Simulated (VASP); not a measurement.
# MgB2 (P6/mmm) in VASP: a series of runs

MgB2 is run at these levels: LDA; tasks: electric field gradients.

Everything below comes from runs of VASP 6.6.1. Logs are shortened: lines on timing, memory, paths and dates and some standing lists are left out, and cuts for length are marked.

## (1) The cell of the first run

It takes space group P6/mmm (No. 191, hexagonal). The conventional cell has a = 3.147 Å, b = 3.147 Å, c = 3.523 Å, α = 90.00°, β = 90.00°, γ = 120.00°. Mg (site symmetry 6/mmm) has 12 B at 2.53 Å and 6 Mg at 3.15 Å within 3.3 Å. B (site symmetry -6m2) has 3 B at 1.82 Å within 2.4 Å.

## (2) Electric field gradients, LDA (equal xx and yy strain of +2 %)

Input file INCAR:

```
SYSTEM = MgB2
PREC = Accurate
ENCUT = 520
EDIFF = 1E-8
ISMEAR = -1
SIGMA = 0.05
LREAL = .FALSE.
LASPH = .TRUE.
NELM = 120
ALGO = Normal
ISIF = 2
LWAVE = .FALSE.
LCHARG = .FALSE.
GGA = CA
LEFG = .TRUE.
NBANDS = 11
GGA_COMPAT = .FALSE.
```

Input file KPOINTS:

```
Automatic mesh
0
G
  12 12 9
  0 0 0
```

Input file POSCAR:

```
MgB2
1.0
    3.1467007196      0.0000000000      0.0000000000
   -1.5733503599      2.7251227613      0.0000000000
    0.0000000000      0.0000000000      3.5230000000
Mg B
1 2
Direct
    0.0000000000      0.0000000000      0.0000000000
    0.3333333333      0.6666666667      0.5000000000
    0.6666666667      0.3333333333      0.5000000000
```

Potentials or basis: VASP PAW LDA potentials, release 64 (Mg, B).

The run is started by

```console
> cat potpaw_LDA.64/Mg/POTCAR potpaw_LDA.64/B/POTCAR > POTCAR
> mpirun -np 1 vasp_std > vasp.out
```

OUTCAR:

```text
SYSTEM = MgB2
   PREC = Accurate
   ENCUT = 520
   EDIFF = 1E-8
   ISMEAR = -1
   LREAL = .FALSE.
   LASPH = .TRUE.
   NELM = 120
   ISIF = 2
   GGA = CA

 ion  position               nearest neighbor table
   1  0.000  0.000  0.000-   2 2.53   3 2.53   2 2.53   3 2.53   3 2.53   3 2.53   2 2.53   2 2.53
                             3 2.53   3 2.53   2 2.53   2 2.53
   2  0.333  0.667  0.500-   3 1.82   3 1.82   3 1.82   1 2.53   1 2.53   1 2.53   1 2.53   1 2.53
                             1 2.53
   3  0.667  0.333  0.500-   2 1.82   2 1.82   2 1.82   1 2.53   1 2.53   1 2.53   1 2.53   1 2.53
                             1 2.53

  LATTYP: Found a hexagonal cell.
 ALAT       =     3.1467007196
 C/A-ratio  =     1.1195853416

  Lattice vectors:

 A1 = (   3.1467007196,   0.0000000000,   0.0000000000)
 A2 = (  -1.5733503599,   2.7251227613,   0.0000000000)
 A3 = (   0.0000000000,   0.0000000000,   3.5230000000)

Analysis of symmetry for initial positions (statically):
=====================================================================
 Subroutine PRICEL returns:
 Original cell was already a primitive cell.

 Routine SETGRP: Setting up the symmetry group for a
 hexagonal supercell.

 Subroutine GETGRP returns: Found 24 space group operations
 (whereof 24 operations were pure point group operations)
 out of a pool of 24 trial point group operations.

The static configuration has the point symmetry D_6h.

Analysis of symmetry for dynamics (positions and initial velocities):
=====================================================================
 Subroutine PRICEL returns:
 Original cell was already a primitive cell.

 Routine SETGRP: Setting up the symmetry group for a
 hexagonal supercell.

 Subroutine GETGRP returns: Found 24 space group operations
 (whereof 24 operations were pure point group operations)
 out of a pool of 24 trial point group operations.

The dynamic configuration has the point symmetry D_6h.

 Subroutine INISYM returns: Found 24 space group operations
 (whereof 24 operations are pure point group operations),
 and found     1 'primitive' translations

----------------------------------------------------------------------------------------

                                     Primitive cell

  volume of cell :      30.2102

  direct lattice vectors                    reciprocal lattice vectors
     3.146700720  0.000000000  0.000000000     0.317793171  0.183477973  0.000000000
    -1.573350360  2.725122761  0.000000000     0.000000000  0.366955946  0.000000000
     0.000000000  0.000000000  3.523000000     0.000000000  0.000000000  0.283848992

  length of vectors
     3.146700720  3.146700720  3.523000000     0.366955946  0.366955946  0.283848992

  position of ions in fractional coordinates (direct lattice)
     0.000000000  0.000000000  0.000000000
     0.333333333  0.666666667  0.500000000
     0.666666667  0.333333333  0.500000000

  ion indices of the primitive-cell ions
   primitive index   ion index
                 1           1
                 2           2
                 3           3

----------------------------------------------------------------------------------------

 KPOINTS: Automatic mesh

Automatic generation of k-mesh.
 Grid dimensions read from file:
 generate k-points for:   12   12    9

 Generating k-lattice:

  Cartesian coordinates                     Fractional coordinates (reciprocal lattice)
     0.026482764  0.015289831  0.000000000     0.083333333  0.000000000  0.000000000
     0.000000000  0.030579662  0.000000000     0.000000000  0.083333333  0.000000000
     0.000000000  0.000000000  0.031538777     0.000000000  0.000000000  0.111111111

  Length of vectors
     0.030579662  0.030579662  0.031538777

  Shift w.r.t. Gamma in fractional coordinates (k-lattice)
     0.000000000  0.000000000  0.000000000

 Subroutine IBZKPT returns following result:
 ===========================================

 Found     95 irreducible k-points:

 Following reciprocal coordinates:
            Coordinates               Weight
  0.000000  0.000000  0.000000      1.000000
  0.083333 -0.000000  0.000000      6.000000
  0.166667  0.000000  0.000000      6.000000
  0.250000  0.000000  0.000000      6.000000
  0.333333  0.000000  0.000000      6.000000
  0.416667  0.000000  0.000000      6.000000
[... 16 lines left out ...]
  0.250000  0.000000  0.111111     12.000000
  0.333333  0.000000  0.111111     12.000000
 [... further k-points ...]
   k-points           NKPTS =     95   k-points in BZ     NKDIM =     95   number of bands    NBANDS=     11
   number of dos      NEDOS =    301   number of ions     NIONS =      3
   total plane-waves  NPLWV =  16128
   dimension x,y,z NGX =    24 NGY =   24 NGZ =   28
   dimension x,y,z NGXF=    48 NGYF=   48 NGZF=   56
   ions per type =               1   2
   NGX,Y,Z   is equivalent  to a cutoff of  12.68, 12.68, 13.21 a.u.
   NGXF,Y,Z  is equivalent  to a cutoff of  25.36, 25.36, 26.43 a.u.
 SYSTEM =  MgB2
   PREC   = accura    normal or accurate (medium, high low for compatibility)
   ISTART =      0    job   : 0-new  1-cont  2-samecut
   ICHARG =      2    charge: 1-file 2-atom 10-const
   ISPIN  =      1    spin polarized calculation?
   LNONCOLLINEAR =      F non collinear calculations
   LSORBIT =      F    spin-orbit coupling
   LASPH  =      T    aspherical Exc in radial PAW
   ENCUT  =  520.0 eV  38.22 Ry    6.18 a.u.   5.85  5.85  6.55*2*pi/ulx,y,z
   NELM   =    120;   NELMIN=  2; NELMDL= -5     # of ELM steps
   EDIFF  = 0.1E-07   stopping-criterion for ELM
   LREAL  =      F    real-space projection
   EDIFFG = 0.1E-06   stopping-criterion for IOM
   NSW    =      0    number of steps for IOM
   IBRION =     -1    ionic relax: 0-MD 1-quasi-New 2-CG
   NFREE  =      0    steps in history (QN), initial steepest desc. (CG)
   ISIF   =      2    stress and relaxation
   ISYM   =      2    0-nonsym 1-usesym 2-fastsym
   POTIM  = 0.5000    time-step for ionic-motion
   TEBEG  =    0.0;   TEEND  =   0.0 temperature during run
   PSTRESS=    0.0 pullay stress
   NELECT =       8.0000    total number of electrons
   NUPDOWN=      -1.0000    fix difference up-down
   EMIN   =  10.00;   EMAX   =-10.00  energy-range for DOS
   EFERMI =   0.00;   METHOD = LEGACY
   ISMEAR =    -1;   SIGMA  =   0.05  broadening in eV -4-tet -1-fermi 0-gaus
   EFERMI_NEDOS =   21; number of points for ismear=-14 and -15
   IALGO  =     38    algorithm
   IMIX   =      4    mixing-type and parameters
     AMIX     =   0.40;   BMIX     =  1.00
     AMIX_MAG =   1.60;   BMIX_MAG =  1.00
  volume/ion in A,a.u.               =      10.07        67.96
  Fermi-wavevector in a.u.,A,eV,Ry     =   1.051284  1.986639 15.037136  1.105198
  Thomas-Fermi vector in A             =   2.186321
   LORBIT       =      0    0 simple, 1 ext, 2 COOP (PROOUT), +10 PAW based schemes
   GGA     = CA    functional components
   LHFCALC =     F    Hartree Fock is set to
   AEXX    =    0.0000 exact exchange contribution
   IVDW    =     0    specifies the selected vdW correction
   LEPSILON=     F    determine dielectric tensor
   LRPA    =     F    only Hartree local field effects (RPA)
 non-spin polarized calculation
  energy-cutoff  :      520.00
  volume of cell :       30.21
 maximum number of plane-waves:       831
 NGX is ok and might be reduce to    24

 number of electron       8.0000000 magnetization

 Free energy of the ion-electron system (eV)
  ---------------------------------------------------
  ext. energy  EPLUGINS =         0.00000000
  ---------------------------------------------------
  free energy    TOTEN  =       -17.15861831 eV

  energy without entropy =      -17.15438724  energy(sigma->0) =      -17.15650277

 E-fermi :   4.8648     XC(G=0): -10.9460

 val. band max:        4.8455975712   @ k =   0.3333   0.3333   0.2222
 cond. band min:       4.8827649779   @ k =   0.0833  -0.0000   0.0000
 fundamental gap:      0.0371674067
 Fermi energy:         4.8647646612

 k-point     1 :       0.0000    0.0000    0.0000
  band No.  band energies     occupation
      1      -7.1207      2.00000
      2       2.2759      2.00000
      3       5.1532      0.00623
      4       5.1532      0.00623
      5       6.8010      0.00000
      6      10.8155      0.00000
      7      10.8155      0.00000
      8      12.3967      0.00000
      9      14.2815      0.00000
     10      16.7748      0.00000
     11      20.6578      0.00000

 k-point     2 :       0.0833   -0.0000    0.0000
  band No.  band energies     occupation
      1      -7.0050      2.00000
      2       2.3882      2.00000
      3       4.5639      1.99514
      4       4.8828      0.82192
      5       6.9031      0.00000
      6      10.7141      0.00000
      7      11.3154      0.00000
      8      12.6826      0.00000
      9      13.9058      0.00000
     10      17.3613      0.00000
     11      20.0373      0.00000

 k-point     3 :       0.1667    0.0000    0.0000
  band No.  band energies     occupation
      1      -6.6591      2.00000
      2       2.7226      2.00000
      3       3.1906      2.00000
      4       4.2872      1.99998
      5       7.2160      0.00000
      6      10.3139      0.00000
      7      12.5879      0.00000
      8      12.8873      0.00000
      9      13.3907      0.00000
     10      18.7963      0.00000
     11      18.9773      0.00000
[... 267 lines left out ...]
 k-point    23 :       0.2500    0.0000    0.1111
  band No.  band energies     occupation
      1      -5.9856      2.00000
      2       1.6169      2.00000
      3       2.5019      2.00000
      4       3.7013      2.00000
      5       8.6149      0.00000
      6       9.9836      0.00000
      7      10.8630      0.00000
      8      14.3367      0.00000
      9      14.3756      0.00000
     10      17.4201      0.00000
     11      17.6706      0.00000

 k-point    24 :       0.3333    0.0000    0.1111
  band No.  band energies     occupation
      1      -5.1997      2.00000
      2      -0.0129      2.00000
      3       3.1988      2.00000
      4       3.2542      2.00000
      5       8.6437      0.00000
      6       9.4877      0.00000
      7      10.0815      0.00000
      8      14.0370      0.00000
      9      16.1175      0.00000
     10      17.0691      0.00000
     11      17.2772      0.00000

 [... further k-points ...]

------------------------ aborting loop because EDIFF is reached ----------------------------------------

  FORCE on cell =-STRESS in cart. coord.  units (eV):
  Direction    XX          YY          ZZ          XY          YZ          ZX
  --------------------------------------------------------------------------------------
  -------------------------------------------------------------------------------------
  Total       -3.1994711     -3.1994711     -1.4720590      0.0000000      0.0000000      0.0000000
  in kB     -169.6815511   -169.6815511    -78.0695466      0.0000000      0.0000000      0.0000000
  external PRESSURE =    -139.1442163 kB  Pullay stress =       0.0000000 kB

 VOLUME and BASIS-vectors are now :
 -----------------------------------------------------------------------------
  energy-cutoff  :      520.00
  volume of cell :       30.21
      direct lattice vectors                 reciprocal lattice vectors
     3.146700720  0.000000000  0.000000000     0.317793171  0.183477973  0.000000000
    -1.573350360  2.725122761  0.000000000     0.000000000  0.366955946  0.000000000
     0.000000000  0.000000000  3.523000000     0.000000000  0.000000000  0.283848992

 POSITION                                       TOTAL-FORCE (eV/Angst)
 -----------------------------------------------------------------------------------
      0.00000      0.00000      0.00000         0.000000      0.000000      0.000000
     -0.00000      1.81675      1.76150         0.000000     -0.000000      0.000000
      1.57335      0.90837      1.76150        -0.000000      0.000000      0.000000
 -----------------------------------------------------------------------------------
    total drift:                                0.000000     -0.000000      0.000000

  FREE ENERGIE OF THE ION-ELECTRON SYSTEM (eV)
  ---------------------------------------------------
  free  energy   TOTEN  =       -17.1586183076 eV

  energy  without entropy=      -17.1543872369  energy(sigma->0) =      -17.15650277

 Electric field gradients (V/A^2)
---------------------------------------------------------------------
 ion       V_xx      V_yy      V_zz      V_xy      V_xz      V_yz
---------------------------------------------------------------------
   1       0.313     0.313    -0.627    -0.000    -0.000    -0.000
   2      -9.503    -9.503    19.006     0.000     0.000    -0.000
   3      -9.503    -9.503    19.006     0.000     0.000     0.000
---------------------------------------------------------------------

 Electric field gradients after diagonalization (V/A^2)
 (convention: |V_zz| > |V_xx| > |V_yy|)
----------------------------------------------------------------------
 ion       V_xx      V_yy      V_zz     asymmetry (V_yy - V_xx)/ V_zz
----------------------------------------------------------------------
   1       0.313     0.313    -0.627       0.000
   2      -9.503    -9.503    19.006       0.000
   3      -9.503    -9.503    19.006       0.000
----------------------------------------------------------------------

           NMR quadrupolar parameters

 Cq : quadrupolar parameter    Cq=e*Q*V_zz/h
 eta: asymmetry parameters     (V_yy - V_xx)/ V_zz
 Q  : nuclear electric quadrupole moment in mb (millibarn)
----------------------------------------------------------------------
 ion       Cq(MHz)       eta       Q (mb)
----------------------------------------------------------------------
   1      -0.002       0.000       1.000
   2       0.046       0.000       1.000
   3       0.046       0.000       1.000
----------------------------------------------------------------------
```

Wall time 28 s (1 thread of Intel Xeon 8481C, shared host); peak memory 0.15 GiB.

Results:

```yaml
Free_energy: -17.1586 eV
Pressure: -13.9 GPa
Band_gap_on_the_k_mesh: zero (bands 4 and 5 overlap by 3.72 eV)
Largest_electric_field_gradient_by_atom: Mg -0.6; B +19.0 V/Å²
```

Stress tensor (GPa, compression positive):
```
-16.97   0.00   0.00
  0.00 -16.97   0.00
  0.00   0.00  -7.81
```

Electric field gradients, principal values (V/Å²):
| atom | least | middle | greatest (by size) |
| --- | --- | --- | --- |
| 1 Mg | 0.313 | 0.313 | -0.627 |
| 2 B | -9.503 | -9.503 | 19.006 |
| 3 B | -9.503 | -9.503 | 19.006 |

Caveat: the cell differs from its parent crystal (equal xx and yy strain of +2 %); the stress differs along the axes, from -17 to -8 GPa; without QUAD_EFG the Cq values of the log hold for a quadrupole moment of 1 mb, not for the nuclei.

## (3) Electric field gradients, LDA (zz strain of -1 %)

Input file INCAR:

```
SYSTEM = MgB2
ALGO = Normal
EDIFF = 1E-8
ENCUT = 520
GGA_COMPAT = .False.
ISIF = 2
ISMEAR = -1
LASPH = .True.
LCHARG = .False.
LEFG = .True.
LREAL = .False.
LWAVE = .False.
NBANDS = 11
NELM = 120
PREC = Accurate
SIGMA = 0.05
```

Input file KPOINTS:

```
k-points
0
Gamma
  12 12 9
  0 0 0
```

Input file POSCAR:

```
MgB2
1.0
    3.0850007055      0.0000000000      0.0000000000
   -1.5425003528      2.6716889817      0.0000000000
    0.0000000000      0.0000000000      3.4877700000
Mg B
1 2
Direct
    0.0000000000      0.0000000000      0.0000000000
    0.3333333333      0.6666666667      0.5000000000
    0.6666666667      0.3333333333      0.5000000000
```

Potentials or basis: VASP PAW LDA potentials, release 64 (Mg, B).

The run is started by

```console
> cat potpaw_LDA.64/Mg/POTCAR potpaw_LDA.64/B/POTCAR > POTCAR
> mpirun -np 1 vasp_std > vasp.out
```

OUTCAR:

```text
SYSTEM = MgB2
   EDIFF = 1E-8
   ENCUT = 520
   ISIF = 2
   ISMEAR = -1
   LASPH = .True.
   LREAL = .False.
   NELM = 120
   PREC = Accurate

 ion  position               nearest neighbor table
   1  0.000  0.000  0.000-   2 2.49   3 2.49   2 2.49   3 2.49   3 2.49   3 2.49   2 2.49   2 2.49
                             3 2.49   3 2.49   2 2.49   2 2.49
   2  0.333  0.667  0.500-   3 1.78   3 1.78   3 1.78   1 2.49   1 2.49   1 2.49   1 2.49   1 2.49
                             1 2.49
   3  0.667  0.333  0.500-   2 1.78   2 1.78   2 1.78   1 2.49   1 2.49   1 2.49   1 2.49   1 2.49
                             1 2.49

  LATTYP: Found a hexagonal cell.
 ALAT       =     3.0850007055
 C/A-ratio  =     1.1305572779

  Lattice vectors:

 A1 = (   3.0850007055,   0.0000000000,   0.0000000000)
 A2 = (  -1.5425003528,   2.6716889817,   0.0000000000)
 A3 = (   0.0000000000,   0.0000000000,   3.4877700000)

Analysis of symmetry for initial positions (statically):
=====================================================================
[... 538 lines left out ...]
 POSITION                                       TOTAL-FORCE (eV/Angst)
 -----------------------------------------------------------------------------------
      0.00000      0.00000      0.00000         0.000000      0.000000      0.000000
     -0.00000      1.78113      1.74388        -0.000000      0.000000      0.000000
      1.54250      0.89056      1.74388        -0.000000     -0.000000      0.000000
 -----------------------------------------------------------------------------------
    total drift:                                0.000000     -0.000000      0.000000

  FREE ENERGIE OF THE ION-ELECTRON SYSTEM (eV)
  ---------------------------------------------------
  free  energy   TOTEN  =       -17.2636572225 eV

  energy  without entropy=      -17.2596564522  energy(sigma->0) =      -17.26165684

 Electric field gradients (V/A^2)
---------------------------------------------------------------------
 ion       V_xx      V_yy      V_zz      V_xy      V_xz      V_yz
---------------------------------------------------------------------
   1       0.261     0.261    -0.521    -0.000     0.000    -0.000
   2      -9.876    -9.876    19.751     0.000     0.000    -0.000
   3      -9.876    -9.876    19.751     0.000     0.000     0.000
---------------------------------------------------------------------

 Electric field gradients after diagonalization (V/A^2)
 (convention: |V_zz| > |V_xx| > |V_yy|)
----------------------------------------------------------------------
 ion       V_xx      V_yy      V_zz     asymmetry (V_yy - V_xx)/ V_zz
----------------------------------------------------------------------
   1       0.261     0.261    -0.521       0.000
   2      -9.876    -9.876    19.751       0.000
   3      -9.876    -9.876    19.751       0.000
----------------------------------------------------------------------

           NMR quadrupolar parameters

 Cq : quadrupolar parameter    Cq=e*Q*V_zz/h
 eta: asymmetry parameters     (V_yy - V_xx)/ V_zz
 Q  : nuclear electric quadrupole moment in mb (millibarn)
----------------------------------------------------------------------
 ion       Cq(MHz)       eta       Q (mb)
----------------------------------------------------------------------
   1      -0.001       0.000       1.000
   2       0.048       0.000       1.000
   3       0.048       0.000       1.000
----------------------------------------------------------------------
```

Run time: 19 s. Hardware: 1 thread of Intel Xeon 8481C, shared host; peak memory 0.15 GiB.

Results:

```
Free energy                             : -17.2637 eV
Pressure                                : -7.2 GPa
Band gap on the k mesh                  : zero (bands 4 and 5 overlap by 3.79 eV)
Largest electric field gradient by atom : Mg -0.5; B +19.8 V/Å²
```

Stress tensor (GPa, compression positive):
```
-8.42  0.00  0.00
 0.00 -8.42  0.00
 0.00  0.00 -4.82
```

Electric field gradients, principal values (V/Å²):
| atom | least | middle | greatest (by size) |
| --- | --- | --- | --- |
| 1 Mg | 0.261 | 0.261 | -0.521 |
| 2 B | -9.876 | -9.876 | 19.751 |
| 3 B | -9.876 | -9.876 | 19.751 |

Caveat: the cell differs from its parent crystal (zz strain of -1 %); the cell stands under tension; without QUAD_EFG the Cq values of the log hold for a quadrupole moment of 1 mb, not for the nuclei.

(Part 1 of 2 ends here.)

The gap in the log of VASP goes by the Fermi energy; the results here count the filled bands.